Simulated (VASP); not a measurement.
# BiP (rocksalt type) (Fm-3m) in VASP: single point with LDA

Aim: the single point of BiP (rocksalt type) with LDA.

All numbers are computed with VASP 6.6.1; they aren't measurements. Logs are shortened: lines on timing, memory, paths and dates and some standing lists are left out, and cuts for length are marked.

### 1 The cell of the first run

Symmetry: Fm-3m, No. 225, cubic system. The conventional cell has a = 5.734 Å, b = 5.734 Å, c = 5.734 Å, α = 90.00°, β = 90.00°, γ = 90.00°. Bi (site symmetry m-3m) has 6 P at 2.87 Å within 3.8 Å. Within 3.8 Å of P (site symmetry m-3m) lie 6 Bi at 2.87 Å.

### 2 Single point, LDA

INCAR

```
SYSTEM = BiP
  PREC = Accurate
  ENCUT = 500
  EDIFF = 1E-6
  ISMEAR = -1
  SIGMA = 0.05
  LREAL = .False.
  LASPH = .True.
  NELM = 120
  ALGO = Normal
  ISIF = 2
  LWAVE = .False.
  LCHARG = .False.
  GGA = CA
  NBANDS = 17
  GGA_COMPAT = .False.
```

KPOINTS

```
Automatic mesh
0
Gamma
  13 13 13
  0 0 0
```

POSCAR

```
BiP
1.0
    0.0000000000      2.8668145203      2.8668145203
    2.8668145203      0.0000000000      2.8668145203
    2.8668145203      2.8668145203      0.0000000000
Bi P
1 1
Direct
    0.0000000000      0.0000000000      0.0000000000
    0.5000000000      0.5000000000      0.5000000000
```

Potentials or basis: VASP PAW LDA potentials, release 64 (Bi_d, P).

Run with:

```console
$ cat potpaw_LDA.64/Bi_d/POTCAR potpaw_LDA.64/P/POTCAR > POTCAR
$ mpirun -np 1 vasp_std > vasp.out
```

OUTCAR:

```text
SYSTEM = BiP
   PREC = Accurate
   ENCUT = 500
   EDIFF = 1E-6
   ISMEAR = -1
   LREAL = .False.
   LASPH = .True.
   NELM = 120
   ISIF = 2
   GGA = CA

 ion  position               nearest neighbor table
   1  0.000  0.000  0.000-   2 2.87   2 2.87   2 2.87   2 2.87   2 2.87   2 2.87
   2  0.500  0.500  0.500-   1 2.87   1 2.87   1 2.87   1 2.87   1 2.87   1 2.87

  LATTYP: Found a face centered cubic cell.
 ALAT       =     5.7336290406

  Lattice vectors:

 A1 = (   0.0000000000,   2.8668145203,   2.8668145203)
 A2 = (   2.8668145203,   0.0000000000,   2.8668145203)
 A3 = (   2.8668145203,   2.8668145203,   0.0000000000)

Analysis of symmetry for initial positions (statically):
=====================================================================
 Subroutine PRICEL returns:
 Original cell was already a primitive cell.

 Routine SETGRP: Setting up the symmetry group for a
 face centered cubic supercell.

 Subroutine GETGRP returns: Found 48 space group operations
 (whereof 48 operations were pure point group operations)
 out of a pool of 48 trial point group operations.

The static configuration has the point symmetry O_h .

Analysis of symmetry for dynamics (positions and initial velocities):
=====================================================================
 Subroutine PRICEL returns:
 Original cell was already a primitive cell.

 Routine SETGRP: Setting up the symmetry group for a
 face centered cubic supercell.

 Subroutine GETGRP returns: Found 48 space group operations
 (whereof 48 operations were pure point group operations)
 out of a pool of 48 trial point group operations.

The dynamic configuration has the point symmetry O_h .

 Subroutine INISYM returns: Found 48 space group operations
 (whereof 48 operations are pure point group operations),
 and found     1 'primitive' translations

----------------------------------------------------------------------------------------

                                     Primitive cell

  volume of cell :      47.1225

  direct lattice vectors                    reciprocal lattice vectors
     0.000000000  2.866814520  2.866814520    -0.174409609  0.174409609  0.174409609
     2.866814520  0.000000000  2.866814520     0.174409609 -0.174409609  0.174409609
     2.866814520  2.866814520  0.000000000     0.174409609  0.174409609 -0.174409609

  length of vectors
     4.054287975  4.054287975  4.054287975     0.302086304  0.302086304  0.302086304

  position of ions in fractional coordinates (direct lattice)
     0.000000000  0.000000000  0.000000000
     0.500000000  0.500000000  0.500000000

  ion indices of the primitive-cell ions
   primitive index   ion index
                 1           1
                 2           2

----------------------------------------------------------------------------------------

 KPOINTS: Automatic mesh

Automatic generation of k-mesh.
 Grid dimensions read from file:
 generate k-points for:   13   13   13

 Generating k-lattice:

  Cartesian coordinates                     Fractional coordinates (reciprocal lattice)
    -0.013416124  0.013416124  0.013416124     0.076923077  0.000000000  0.000000000
     0.013416124 -0.013416124  0.013416124     0.000000000  0.076923077  0.000000000
     0.013416124  0.013416124 -0.013416124     0.000000000  0.000000000  0.076923077

  Length of vectors
     0.023237408  0.023237408  0.023237408

  Shift w.r.t. Gamma in fractional coordinates (k-lattice)
     0.000000000  0.000000000  0.000000000

 Subroutine IBZKPT returns following result:
 ===========================================

 Found     84 irreducible k-points:

 Following reciprocal coordinates:
            Coordinates               Weight
  0.000000  0.000000  0.000000      1.000000
  0.076923  0.000000  0.000000      8.000000
  0.153846  0.000000  0.000000      8.000000
  0.230769  0.000000  0.000000      8.000000
  0.307692  0.000000  0.000000      8.000000
  0.384615  0.000000  0.000000      8.000000
[... 16 lines left out ...]
  0.384615  0.153846  0.000000     24.000000
  0.461538  0.153846  0.000000     24.000000
 [... further k-points ...]
   k-points           NKPTS =     84   k-points in BZ     NKDIM =     84   number of bands    NBANDS=     17
   number of dos      NEDOS =    301   number of ions     NIONS =      2
   total plane-waves  NPLWV =  27000
   dimension x,y,z NGX =    30 NGY =   30 NGZ =   30
   dimension x,y,z NGXF=    60 NGYF=   60 NGZF=   60
   ions per type =               1   1
   NGX,Y,Z   is equivalent  to a cutoff of  12.30, 12.30, 12.30 a.u.
   NGXF,Y,Z  is equivalent  to a cutoff of  24.60, 24.60, 24.60 a.u.
 SYSTEM =  BiP
   PREC   = accura    normal or accurate (medium, high low for compatibility)
   ISTART =      0    job   : 0-new  1-cont  2-samecut
   ICHARG =      2    charge: 1-file 2-atom 10-const
   ISPIN  =      1    spin polarized calculation?
   LNONCOLLINEAR =      F non collinear calculations
   LSORBIT =      F    spin-orbit coupling
   LASPH  =      T    aspherical Exc in radial PAW
   ENCUT  =  500.0 eV  36.75 Ry    6.06 a.u.   7.39  7.39  7.39*2*pi/ulx,y,z
   NELM   =    120;   NELMIN=  2; NELMDL= -5     # of ELM steps
   EDIFF  = 0.1E-05   stopping-criterion for ELM
   LREAL  =      F    real-space projection
   EDIFFG = 0.1E-04   stopping-criterion for IOM
   NSW    =      0    number of steps for IOM
   IBRION =     -1    ionic relax: 0-MD 1-quasi-New 2-CG
   NFREE  =      0    steps in history (QN), initial steepest desc. (CG)
   ISIF   =      2    stress and relaxation
   ISYM   =      2    0-nonsym 1-usesym 2-fastsym
   POTIM  = 0.5000    time-step for ionic-motion
   TEBEG  =    0.0;   TEEND  =   0.0 temperature during run
   PSTRESS=    0.0 pullay stress
   NELECT =      20.0000    total number of electrons
   NUPDOWN=      -1.0000    fix difference up-down
   EMIN   =  10.00;   EMAX   =-10.00  energy-range for DOS
   EFERMI =   0.00;   METHOD = LEGACY
   ISMEAR =    -1;   SIGMA  =   0.05  broadening in eV -4-tet -1-fermi 0-gaus
   EFERMI_NEDOS =   21; number of points for ismear=-14 and -15
   IALGO  =     38    algorithm
   IMIX   =      4    mixing-type and parameters
     AMIX     =   0.40;   BMIX     =  1.00
     AMIX_MAG =   1.60;   BMIX_MAG =  1.00
  volume/ion in A,a.u.               =      23.56       159.00
  Fermi-wavevector in a.u.,A,eV,Ry     =   1.230293  2.324917 20.594064  1.513621
  Thomas-Fermi vector in A             =   2.365147
   LORBIT       =      0    0 simple, 1 ext, 2 COOP (PROOUT), +10 PAW based schemes
   GGA     = CA    functional components
   LHFCALC =     F    Hartree Fock is set to
   AEXX    =    0.0000 exact exchange contribution
   IVDW    =     0    specifies the selected vdW correction
   LEPSILON=     F    determine dielectric tensor
   LRPA    =     F    only Hartree local field effects (RPA)
 non-spin polarized calculation
  energy-cutoff  :      500.00
  volume of cell :       47.12
 maximum number of plane-waves:      1243
 NGX is ok and might be reduce to    30

 number of electron      19.9999991 magnetization

 Free energy of the ion-electron system (eV)
  ---------------------------------------------------
  ext. energy  EPLUGINS =         0.00000000
  ---------------------------------------------------
  free energy    TOTEN  =       -10.41183035 eV

  energy without entropy =      -10.40938976  energy(sigma->0) =      -10.41061005

 E-fermi :   7.8251     XC(G=0): -10.6388

 val. band max:        7.7567822667   @ k =  -0.2308   0.1538   0.0000
 cond. band min:       7.8430488298   @ k =   0.4615   0.0000   0.0000
 fundamental gap:      0.0862665631
 Fermi energy:         7.8250950505

 k-point     1 :       0.0000    0.0000    0.0000
  band No.  band energies     occupation
      1     -15.2762      2.00000
      2     -15.2762      2.00000
      3     -15.2750      2.00000
      4     -15.2750      2.00000
      5     -15.2750      2.00000
      6      -6.5014      2.00000
[... 9 lines left out ...]
     16      13.3008      0.00000
     17      15.3830      0.00000

 k-point     2 :       0.0769    0.0000    0.0000
  band No.  band energies     occupation
      1     -15.2769      2.00000
      2     -15.2769      2.00000
      3     -15.2746      2.00000
      4     -15.2732      2.00000
      5     -15.2732      2.00000
      6      -6.4262      2.00000
[... 9 lines left out ...]
     16      13.4572      0.00000
     17      15.9646      0.00000

 k-point     3 :       0.1538    0.0000    0.0000
  band No.  band energies     occupation
      1     -15.2794      2.00000
      2     -15.2794      2.00000
      3     -15.2736      2.00000
      4     -15.2681      2.00000
      5     -15.2681      2.00000
      6      -6.2014      2.00000
[... 9 lines left out ...]
     16      13.8573      0.00000
     17      17.2799      0.00000

 k-point     4 :       0.2308    0.0000    0.0000
  band No.  band energies     occupation
      1     -15.2829      2.00000
      2     -15.2829      2.00000
      3     -15.2723      2.00000
      4     -15.2607      2.00000
      5     -15.2607      2.00000
      6      -5.8299      2.00000
[... 9 lines left out ...]
     16      14.4673      0.00000
     17      18.8826      0.00000

 k-point     5 :       0.3077    0.0000    0.0000
  band No.  band energies     occupation
      1     -15.2867      2.00000
      2     -15.2867      2.00000
      3     -15.2709      2.00000
      4     -15.2529      2.00000
      5     -15.2529      2.00000
      6      -5.3180      2.00000
[... 9 lines left out ...]
     16      15.2606      0.00000
     17      20.2530      0.00000

 k-point     6 :       0.3846    0.0000    0.0000
  band No.  band energies     occupation
      1     -15.2898      2.00000
      2     -15.2898      2.00000
      3     -15.2699      2.00000
      4     -15.2464      2.00000
      5     -15.2464      2.00000
      6      -4.6827      2.00000
[... 9 lines left out ...]
     16      16.1710      0.00000
     17      19.5078      0.00000

 k-point     7 :       0.4615    0.0000    0.0000
  band No.  band energies     occupation
      1     -15.2916      2.00000
      2     -15.2916      2.00000
      3     -15.2693      2.00000
      4     -15.2427      2.00000
      5     -15.2427      2.00000
      6      -4.0066      2.00000
[... 9 lines left out ...]
     16      16.9732      0.00000
     17      18.2280      0.00000

 k-point     8 :       0.0769    0.0769    0.0000
  band No.  band energies     occupation
      1     -15.2782      2.00000
      2     -15.2759      2.00000
      3     -15.2751      2.00000
      4     -15.2725      2.00000
      5     -15.2725      2.00000
      6      -6.4012      2.00000
[... 9 lines left out ...]
     16      13.7786      0.00000
     17      15.9062      0.00000
[... 203 lines left out ...]
      1     -15.2784      2.00000
      2     -15.2775      2.00000
      3     -15.2745      2.00000
      4     -15.2722      2.00000
      5     -15.2686      2.00000
      6      -6.3013      2.00000
[... 9 lines left out ...]
     16      14.0879      0.00000
     17      16.2124      0.00000

 k-point    20 :       0.1538    0.1538    0.0000
  band No.  band energies     occupation
      1     -15.2842      2.00000
      2     -15.2786      2.00000
      3     -15.2721      2.00000
      4     -15.2656      2.00000
      5     -15.2656      2.00000
      6      -6.1037      2.00000
[... 9 lines left out ...]
     16      14.8945      0.00000
     17      16.1272      0.00000

 k-point    21 :       0.2308    0.1538    0.0000
  band No.  band energies     occupation
      1     -15.2883      2.00000
      2     -15.2791      2.00000
      3     -15.2726      2.00000
      4     -15.2609      2.00000
      5     -15.2590      2.00000
      6      -5.8343      2.00000
[... 9 lines left out ...]
     16      15.4886      0.00000
     17      16.8243      0.00000

 k-point    22 :       0.3077    0.1538    0.0000
  band No.  band energies     occupation
      1     -15.2923      2.00000
      2     -15.2772      2.00000
      3     -15.2753      2.00000
      4     -15.2562      2.00000
      5     -15.2511      2.00000
      6      -5.4238      2.00000
[... 9 lines left out ...]
     16      16.1709      0.00000
     17      18.1671      0.00000

 k-point    23 :       0.3846    0.1538    0.0000
  band No.  band energies     occupation
      1     -15.2954      2.00000
      2     -15.2787      2.00000
      3     -15.2733      2.00000
      4     -15.2522      2.00000
      5     -15.2446      2.00000
      6      -4.8836      2.00000
[... 9 lines left out ...]
     16      16.9747      0.00000
     17      19.0645      0.00000

 k-point    24 :       0.4615    0.1538    0.0000
  band No.  band energies     occupation
      1     -15.2969      2.00000
      2     -15.2821      2.00000
      3     -15.2690      2.00000
      4     -15.2494      2.00000
      5     -15.2412      2.00000
      6      -4.2443      2.00000
[... 9 lines left out ...]
     16      17.7561      0.00000
     17      18.1925      0.00000

 [... further k-points ...]

------------------------ aborting loop because EDIFF is reached ----------------------------------------

  FORCE on cell =-STRESS in cart. coord.  units (eV):
  Direction    XX          YY          ZZ          XY          YZ          ZX
  --------------------------------------------------------------------------------------
  -------------------------------------------------------------------------------------
  Total        0.0291153      0.0291153      0.0291153      0.0000000      0.0000000      0.0000000
  in kB        0.9899277      0.9899277      0.9899277      0.0000000      0.0000000      0.0000000
  external PRESSURE =       0.9899277 kB  Pullay stress =       0.0000000 kB

 VOLUME and BASIS-vectors are now :
 -----------------------------------------------------------------------------
  energy-cutoff  :      500.00
  volume of cell :       47.12
      direct lattice vectors                 reciprocal lattice vectors
     0.000000000  2.866814520  2.866814520    -0.174409609  0.174409609  0.174409609
     2.866814520  0.000000000  2.866814520     0.174409609 -0.174409609  0.174409609
     2.866814520  2.866814520  0.000000000     0.174409609  0.174409609 -0.174409609

 POSITION                                       TOTAL-FORCE (eV/Angst)
 -----------------------------------------------------------------------------------
      0.00000      0.00000      0.00000        -0.000000     -0.000000      0.000000
      2.86681      2.86681      2.86681         0.000000      0.000000     -0.000000
 -----------------------------------------------------------------------------------
    total drift:                               -0.000000      0.000000      0.000000

  FREE ENERGIE OF THE ION-ELECTRON SYSTEM (eV)
  ---------------------------------------------------
  free  energy   TOTEN  =       -10.4118303481 eV

  energy  without entropy=      -10.4093897557  energy(sigma->0) =      -10.41061005
```

Run time: 43 s. Hardware: 1 thread of Intel Xeon 8481C, shared host; peak memory 0.19 GiB.

What came out:

* Free energy: -10.4118 eV
* Pressure: 0.1 GPa
* Band gap on the k mesh: 0.09 eV (least direct gap 0.15 eV)

Caveat: spin-orbit coupling is left out, which moves the levels of the heavy elements; an odd mesh through Γ misses points on the zone boundary, where band edges can lie.
